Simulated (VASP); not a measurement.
# InP (F-43m) in VASP: further runs, part 2 of 2

VASP 6.6.1.

## 3. Single point, PBEsol

INCAR

```
SYSTEM = InP
ALGO = Normal
EDIFF = 1E-6
ENCUT = 520
GGA = PS
ISIF = 2
ISMEAR = 0
LASPH = .TRUE.
LCHARG = .FALSE.
LREAL = .FALSE.
LWAVE = .FALSE.
NBANDS = 46
NELM = 60
PREC = Accurate
SIGMA = 0.01
```

KPOINTS

```
k-points
0
G
  6 6 6
  0 0 0
```

POSCAR

```
InP
1.0
    5.8785152741      0.0000000000      0.0000000000
    0.0000000000     -5.8785152741      0.0000000000
    0.0000000000      0.0000000000     -5.8785152741
In P
4 4
Direct
    0.0000000000      1.0000000000      1.0000000000
    0.5000000000      0.5000000000      1.0000000000
    0.5000000000      1.0000000000      0.5000000000
    0.0000000000      0.5000000000      0.5000000000
    0.2500000000      0.2500000000      0.2500000000
    0.7500000000      0.7500000000      0.2500000000
    0.7500000000      0.2500000000      0.7500000000
    0.2500000000      0.7500000000      0.7500000000
```

Potentials or basis: VASP PAW PBE potentials, release 64 (In_d, P).

Started as:

```
cat potpaw_PBE.64/In_d/POTCAR potpaw_PBE.64/P/POTCAR > POTCAR
mpirun -np 1 vasp_std > vasp.out
```

OUTCAR:

```text
SYSTEM = InP
   EDIFF = 1E-6
   ENCUT = 520
   GGA = PS
   ISIF = 2
   ISMEAR = 0
   LASPH = .TRUE.
   LREAL = .FALSE.
   NELM = 60
   PREC = Accurate

 ion  position               nearest neighbor table
   1  0.000  0.000  0.000-   5 2.55   6 2.55   7 2.55   8 2.55
   2  0.500  0.500  0.000-   5 2.55   6 2.55   7 2.55   8 2.55
   3  0.500  0.000  0.500-   5 2.55   6 2.55   7 2.55   8 2.55
   4  0.000  0.500  0.500-   5 2.55   6 2.55   7 2.55   8 2.55
   5  0.250  0.250  0.250-   1 2.55   2 2.55   3 2.55   4 2.55
   6  0.750  0.750  0.250-   1 2.55   2 2.55   3 2.55   4 2.55
   7  0.750  0.250  0.750-   1 2.55   2 2.55   3 2.55   4 2.55
   8  0.250  0.750  0.750-   1 2.55   2 2.55   3 2.55   4 2.55

  LATTYP: Found a simple cubic cell.
 ALAT       =     5.8785152741

  Lattice vectors:

 A1 = (   5.8785152741,   0.0000000000,   0.0000000000)
 A2 = (   0.0000000000,  -5.8785152741,   0.0000000000)
 A3 = (   0.0000000000,   0.0000000000,  -5.8785152741)

Analysis of symmetry for initial positions (statically):
[... 194 lines left out ...]
 Fermi energy:         5.0673502192

 k-point     1 :       0.0000    0.0000    0.0000
  band No.  band energies     occupation
      1      -9.3196      2.00000
      2      -9.3196      2.00000
      3      -9.3196      2.00000
      4      -9.1366      2.00000
      5      -9.1366      2.00000
      6      -9.1366      2.00000
[... 969 lines left out ...]
     45       9.7289      0.00000
     46       9.7289      0.00000

------------------------ aborting loop because EDIFF is reached ----------------------------------------

  FORCE on cell =-STRESS in cart. coord.  units (eV):
  Direction    XX          YY          ZZ          XY          YZ          ZX
  --------------------------------------------------------------------------------------
  -------------------------------------------------------------------------------------
  Total       -0.0189473     -0.0189473     -0.0189473      0.0000000      0.0000000      0.0000000
  in kB       -0.1494363     -0.1494363     -0.1494363      0.0000000      0.0000000      0.0000000
  external PRESSURE =      -0.1494363 kB  Pullay stress =       0.0000000 kB

 VOLUME and BASIS-vectors are now :
 -----------------------------------------------------------------------------
  energy-cutoff  :      520.00
  volume of cell :      203.14
      direct lattice vectors                 reciprocal lattice vectors
     5.878515274  0.000000000  0.000000000     0.170110981  0.000000000  0.000000000
     0.000000000 -5.878515274  0.000000000     0.000000000 -0.170110981  0.000000000
     0.000000000  0.000000000 -5.878515274     0.000000000  0.000000000 -0.170110981

 POSITION                                       TOTAL-FORCE (eV/Angst)
 -----------------------------------------------------------------------------------
      0.00000      0.00000      0.00000         0.000000      0.000000     -0.000000
      2.93926     -2.93926      0.00000        -0.000000     -0.000000     -0.000000
      2.93926      0.00000     -2.93926        -0.000000      0.000000     -0.000000
      0.00000     -2.93926     -2.93926        -0.000000     -0.000000      0.000000
      1.46963     -1.46963     -1.46963         0.000000     -0.000000      0.000000
      4.40889     -4.40889     -1.46963         0.000000      0.000000      0.000000
      4.40889     -1.46963     -4.40889         0.000000      0.000000      0.000000
      1.46963     -4.40889     -4.40889        -0.000000      0.000000      0.000000
 -----------------------------------------------------------------------------------
    total drift:                                0.000000     -0.000000      0.000000

  FREE ENERGIE OF THE ION-ELECTRON SYSTEM (eV)
  ---------------------------------------------------
  free  energy   TOTEN  =       -36.6281830832 eV

  energy  without entropy=      -36.6281830832  energy(sigma->0) =      -36.62818308
```

OSZICAR:

```text
N       E                     dE             d eps       ncg     rms          rms(c)
DAV:   1     0.706191745095E+03    0.70619E+03   -0.32188E+04  1846   0.179E+03
DAV:   2     0.600088280787E+02   -0.64618E+03   -0.62853E+03  1840   0.465E+02
DAV:   3    -0.324751576947E+02   -0.92484E+02   -0.90377E+02  2140   0.191E+02
DAV:   4    -0.379718723584E+02   -0.54967E+01   -0.54683E+01  2330   0.456E+01
DAV:   5    -0.382282771474E+02   -0.25640E+00   -0.25633E+00  2780   0.905E+00    0.112E+01
DAV:   6    -0.367475443571E+02    0.14807E+01   -0.30458E+00  2490   0.186E+01    0.620E+00
DAV:   7    -0.366438033584E+02    0.10374E+00   -0.11975E+00  2854   0.519E+00    0.219E+00
DAV:   8    -0.366300736908E+02    0.13730E-01   -0.16398E-01  2558   0.360E+00    0.865E-01
DAV:   9    -0.366285465298E+02    0.15272E-02   -0.32178E-02  2460   0.209E+00    0.340E-01
DAV:  10    -0.366280455451E+02    0.50098E-03   -0.41425E-03  2780   0.691E-01    0.181E-01
DAV:  11    -0.366281782311E+02   -0.13269E-03   -0.75980E-04  2472   0.140E-01    0.132E-01
DAV:  12    -0.366281839301E+02   -0.56991E-05   -0.65363E-05  2398   0.472E-02    0.349E-02
DAV:  13    -0.366281856745E+02   -0.17444E-05   -0.12536E-05  2304   0.322E-02    0.139E-02
DAV:  14    -0.366281830096E+02    0.26649E-05   -0.12079E-05  2052   0.123E-02    0.134E-02
DAV:  15    -0.366281830832E+02   -0.73607E-07   -0.10588E-06  1196   0.754E-03
   1 F= -.36628183E+02 E0= -.36628183E+02  d E =-.809022E-28
```

Wall time 1.7 min (1 thread of Intel Xeon 6975P-C (Granite Rapids), shared host); peak memory 0.4 GiB.

Results:

```
Free energy            : -36.6282 eV
Pressure               : 0.0 GPa
Band gap on the k mesh : 0.57 eV
```

Caveat: the PAW data sets were made with another functional, which shifts forces and pressure a little; spin-orbit coupling is left out, which moves the levels of the heavy elements.

## 4. Single point, PBEsol

INCAR

```
ALGO = Normal
EDIFF = 1E-6
ENCUT = 500
GGA = PS
GGA_COMPAT = False
ISIF = 2
ISMEAR = 0
LASPH = True
LCHARG = True
LELF = True
LREAL = False
LVHAR = True
LWAVE = False
NBANDS = 16
NELM = 120
PREC = Accurate
SIGMA = 0.1
```

KPOINTS

```
k-points
0
Gamma
  6 6 6
```

POSCAR

```
InP
1.0
    0.0000000000      2.9519763857      2.9519763857
    2.9519763857      0.0000000000      2.9519763857
    2.9519763857      2.9519763857      0.0000000000
In P
1 1
Direct
    0.0000000000      0.0000000000      0.0000000000
    0.2500000000      0.2500000000      0.2500000000
```

Started as:

```
cat potpaw_PBE.64/In_d/POTCAR potpaw_PBE.64/P/POTCAR > POTCAR
mpirun -np 1 vasp_std > vasp.out
```

Run time: 11 s. Hardware: 1 thread of Intel Xeon Platinum 8488C (Sapphire Rapids), shared host; peak memory 0.17 GiB.

It converged, with:

```
Free energy            : -9.1413 eV
Pressure               : -0.9 GPa
Band gap on the k mesh : 0.49 eV, direct
```

Levels at points of the mesh, in eV from the valence-band top:
```tsv
k point	band 7	band 8	band 9	band 10	band 11	band 12
(0.00, 0.00, 0.00)	0.00	0.00	0.00	0.49	4.01	4.01
(0.50, 0.00, 0.00)	-5.69	-0.95	-0.95	1.34	4.73	4.73
(0.50, 0.50, 0.00)	-5.73	-2.28	-2.28	1.66	2.16	8.96
```

Caveat: the PAW data sets were made with another functional, which shifts forces and pressure a little; spin-orbit coupling is left out, which moves the levels of the heavy elements.

## 5. Single point, PBEsol

INCAR is that of step 4.

KPOINTS is that of step 4.

POSCAR is that of step 4.

Started as:

```
cat potpaw_PBE.64/In_d/POTCAR potpaw_PBE.64/P/POTCAR > POTCAR
mpirun -np 1 vasp_std > vasp.out
```

Run time: 18 s. Hardware: 1 thread of Intel Xeon Platinum 8488C (Sapphire Rapids), shared host; peak memory 0.17 GiB.

Results (log left out):

* Free energy: -9.1413 eV
* Pressure: -0.9 GPa
* Band gap on the k mesh: 0.49 eV, direct

Levels at points of the mesh, in eV from the valence-band top:
```tsv
k point	band 6	band 7	band 8	band 9	band 10	band 11	band 12	band 13
(0.00, 0.00, 0.00)	-11.40	0.00	0.00	0.00	0.49	4.01	4.01	4.01
(0.50, 0.00, 0.00)	-9.72	-5.69	-0.95	-0.95	1.34	4.73	4.73	6.90
(0.50, 0.50, 0.00)	-9.08	-5.73	-2.28	-2.28	1.66	2.16	8.96	9.38
```

Caveat: the PAW data sets were made with another functional, which shifts forces and pressure a little; spin-orbit coupling is left out, which moves the levels of the heavy elements. PBEsol gaps usually lie below the measured ones, often by a third to a half.

## 6. Summary

```tsv
cell	k mesh	cutoff (eV)	smearing	gap on the mesh (eV)	pressure (GPa)
a = 4.157, b = 5.879, c = 7.200 Å, angles 114.1, 106.8, 90.0°, 6 atoms	10 × 10 × 10	520	gaussian 0.1 eV	0.57	0.0
a = 5.879 Å, 8 atoms	6 × 6 × 6	520	gaussian 0.01 eV	0.57	0.0
a = 4.175 Å, angles 60.0°, 2 atoms	6 × 6 × 6	500	gaussian 0.1 eV	0.49	-0.9
```

Alike in all rows: task single point; level PBEsol; potentials or basis VASP PAW PBE potentials, release 64 (In_d, P); no spin polarisation.

Caveats: the PAW data sets were made with another functional, which shifts forces and pressure a little; spin-orbit coupling is left out, which moves the levels of the heavy elements.

Total energies depend on the potentials used, so only differences within one code and one set of settings carry meaning.
